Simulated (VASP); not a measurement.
TiB3, 4 atoms in the cell. The structure is cubic, space group Pm-3m (No. 221). The conventional cell has a = 3.213 Å, b = 3.213 Å, c = 3.213 Å, α = 90.00°, β = 90.00°, γ = 90.00°. Within 3.0 Å of Ti (site symmetry m-3m) lie 12 B at 2.27 Å. Within 3.0 Å of B (site symmetry 4/mmm) lie 4 Ti at 2.27 Å and 8 B at 2.27 Å. 

| Property | Result |
| --- | --- |
| Program | VASP 6.6.1 |
| Task | relaxation of cell and atoms |
| Functional | PBE |
| Potentials or basis | VASP PAW PBE potentials, release 64 (Ti_sv, B) |
| Cutoff | 500 eV |
| k mesh | 6 × 6 × 6 |
| Occupations | gaussian, width 0.1 eV |
| Spin | no spin polarisation |
| Dipole correction | no |
| Further INCAR settings | ALGO = Normal; EDIFF = 1e-07; IBRION = 2; EDIFFG = -0.04; NSW = 90; ISIF = 3 |

Potentials or basis: VASP PAW PBE potentials, release 64 (Ti_sv, B).

Run with:

```bash
$ cat potpaw_PBE.64/Ti_sv/POTCAR potpaw_PBE.64/B/POTCAR > POTCAR
$ mpirun -np 1 vasp_std > vasp.out
```

Hardware: 1 thread of Intel Xeon 8481C (shared host).

Q: Estimate the wall time of this run.

A: Run time: 18 s on 1 thread of Intel Xeon 8481C, on a shared host, peak memory 0.14 GiB. Counts: scf iterations 34, k points 20, ion steps 3.
